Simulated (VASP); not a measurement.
A run of VASP 6.6.1 is set up as follows.

Contents of INCAR:

```
  PREC = Accurate
  ENCUT = 520
  EDIFF = 1E-6
  ISMEAR = 0
  SIGMA = 0.15
  LREAL = False
  LASPH = True
  NELM = 80
  ALGO = Normal
  ISIF = 2
  LWAVE = False
  LCHARG = True
  GGA = CA
  LELF = True
  LVHAR = True
  NBANDS = 11
```

File KPOINTS:

```
Automatic mesh
0
Gamma
  24 24 24
```

File POSCAR:

```
Ni
1.0
    0.0000000000      1.6024052366      1.6024052366
    1.6024052366      0.0000000000      1.6024052366
    1.6024052366      1.6024052366      0.0000000000
Ni
1
Direct
    0.0000000000      0.0000000000      0.0000000000
```

Potentials or basis: VASP PAW LDA potentials, release 64 (Ni).

The run is started by

```sh
$ cat potpaw_LDA.64/Ni/POTCAR > POTCAR
$ mpirun -np 1 vasp_std > vasp.out
```

Task: What does it give for the pressure?

Result: 79.3 GPa.

Task: Predict the band gap on the k mesh.

Result: Zero (band 5 reaches 13.85 eV, above the bottom of band 6 at 12.38 eV).

Caveat: the run has no spin polarisation. Spin polarisation is off, so any magnetic state and its effect on volume and gap are missing.

The LDA single point behind this took 31 s (wall time) on one MPI rank of Intel Xeon Platinum 8259CL (Skylake/Cascade Lake). The host was shared with other jobs.
